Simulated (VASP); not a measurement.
# WC: single point with r2SCAN

WC:

```xyz
2
Lattice="2.9121 0.0000 0.0000 -1.4560 2.5219 0.0000 0.0000 0.0000 2.8787" Properties=species:S:1:pos:R:3 pbc="T T T"
W     0.0000    0.0000    0.0000
C     1.4560    0.8406    1.4394
```

This cell differs from its parent crystal: strain +0.0150 x Voigt [0, 0, 1, 0, 0, 0].

| Item | Value |
| --- | --- |
| Program | VASP 6.6.1 |
| Task | single point |
| Functional | r2SCAN |
| Potentials or basis | VASP PAW PBE potentials, release 64 (W_sv, C) |
| Cutoff | 520 eV |
| k mesh | 24 × 24 × 22 |
| Occupations | gaussian, width 0.15 eV |
| Spin | no spin polarisation |
| Dipole correction | no |
| Further INCAR settings | ALGO = Normal; EDIFF = 1e-06; NBANDS = 16 |

```
Pressure               : -4.6 GPa
Band gap on the k mesh : zero (bands 9 and 10 overlap by 1.24 eV)
```

Stress tensor (GPa, compression positive):
```
 -0.68   0.00   0.00
  0.00  -0.68   0.00
  0.00   0.00 -12.49
```

Levels at points of the mesh, in eV from the Fermi level:
```
           k point  band 5  band 6  band 7  band 8  band 9  band 10  band 11  band 12  band 13  band 14
(0.00, 0.00, 0.00)  -15.08   -4.40   -3.30   -3.30   -0.03     3.31     3.31     5.81     5.81     6.80
(0.50, 0.00, 0.00)  -11.69   -7.21   -3.82   -3.60   -0.40     2.39     4.71     5.13     7.10     9.87
(0.00, 0.00, 0.50)  -11.16   -8.91   -1.91   -1.91   -0.56    -0.56     3.51     4.86     4.86    10.42
(0.50, 0.00, 0.50)  -11.87   -6.61   -4.36   -4.28    0.16     4.57     5.26     6.80     9.47    10.45
```

Wall time 4.9 min on 1 thread of Intel(R) Xeon(R) 6975P-C (Granite Rapids), with other jobs on the host, peak memory 0.35 GiB.

Caveat: the cell differs from its parent crystal (strain +0.0150 x Voigt [0, 0, 1, 0, 0, 0]); the stress differs along the axes, from -12 to -1 GPa; the PAW data sets were made with another functional, which shifts forces and pressure a little; spin-orbit coupling is left out, which moves the levels of the heavy elements.
